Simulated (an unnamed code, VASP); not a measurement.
## Rh in VASP and in the unnamed code

File INCAR:

```
  PREC = Accurate
  ENCUT = 520
  EDIFF = 1E-6
  ISMEAR = -1
  SIGMA = 0.1
  LREAL = False
  LASPH = True
  NELM = 80
  ALGO = Normal
  ISIF = 2
  LWAVE = False
  LCHARG = False
  GGA = CA
  NBANDS = 38
```

Contents of KPOINTS:

```
regular mesh
0
Gamma
  15 15 4
```

The input POSCAR:

```
Rh
1.0
    2.6928520037      0.0000000000      0.0000000000
   -1.3464260018      2.3320782438      0.0000000000
    0.0000000000      0.0000000000      8.7851501055
Rh
4
Direct
    0.0000000000      0.0000000000      1.0000000000
    0.0000000000      0.0000000000      0.5000000000
    0.3333333333      0.6666666667      0.2500000000
    0.6666666667      0.3333333333      0.7500000000
```

Input for the unnamed code:

```yaml
crystal:
  lattice:
    - [2.6928520037, 0.0, 0.0]
    - [-1.3464260018, 2.3320782438, 0.0]
    - [0.0, 0.0, 8.7851501055]
  atoms:
    - { symbol: Rh, position: [0.0, 0.0, 1.0] }
    - { symbol: Rh, position: [0.0, 0.0, 0.5] }
    - { symbol: Rh, position: [0.3333333333, 0.6666666667, 0.25] }
    - { symbol: Rh, position: [0.6666666667, 0.3333333333, 0.75] }
hamiltonian:
  xc: lda
  pseudopotentials:
    kind: paw
    paw:
      Rh: "pseudopotentials/Rh.paw"
basis:
  ecutwfc: 420
  fft_grid_basis: typed
kpoints:
  mp_grid: { grid: [15, 15, 4], shift: [0, 0, 0] }
magnetization:
  spin_polarized: false
scf:
  occupations: { method: fermi_dirac, width: 0.1 }
  lower_state_search: "off"
output:
  stress: true
  write_density: true
  write_potential: true
  elf: true
  volumetric_format: npy
```

Alike in both runs: task single point; functional LDA; k mesh 15 × 15 × 4; occupations fermi-dirac, width 0.1 eV; no spin polarisation.

```csv
,VASP,unnamed code
version,VASP 6.6.1,unnamed code
potentials or method,"VASP PAW LDA potentials, release 64 (Rh_pv), cutoff 520 eV","plane waves (420 eV) with PAW, scalar-relativistic"
valence electrons in the cell,60,68
```

```tsv
	VASP	unnamed code	unnamed code less VASP
pressure (GPa)	-10.4	-11.2	-0.79
traceless stress, the component that is largest in VASP (GPa)	-0.08	-0.09	-0.001
```

LDA's correlation is that of Perdew and Zunger in VASP and of Perdew and Wang (1992) in the unnamed code. VASP's potentials hold 60 valence electrons a cell and the unnamed code's 68, so a difference there can come from the potentials and not from the codes.

Time and hardware:

- unnamed code: 4.1 s of wall time on 2 threads of an Arm Neoverse V2, started by `dft run input.yaml --threads 2 --pin off --max-ram 5120MiB --backend cpu --events-out ev --progress --plain --runs-dir out`.

Each run was timed once on a host shared with other jobs, which can slow it. A run may also have computed things that aren't shown. The unnamed code was a development build. These times show the scale of the cost.
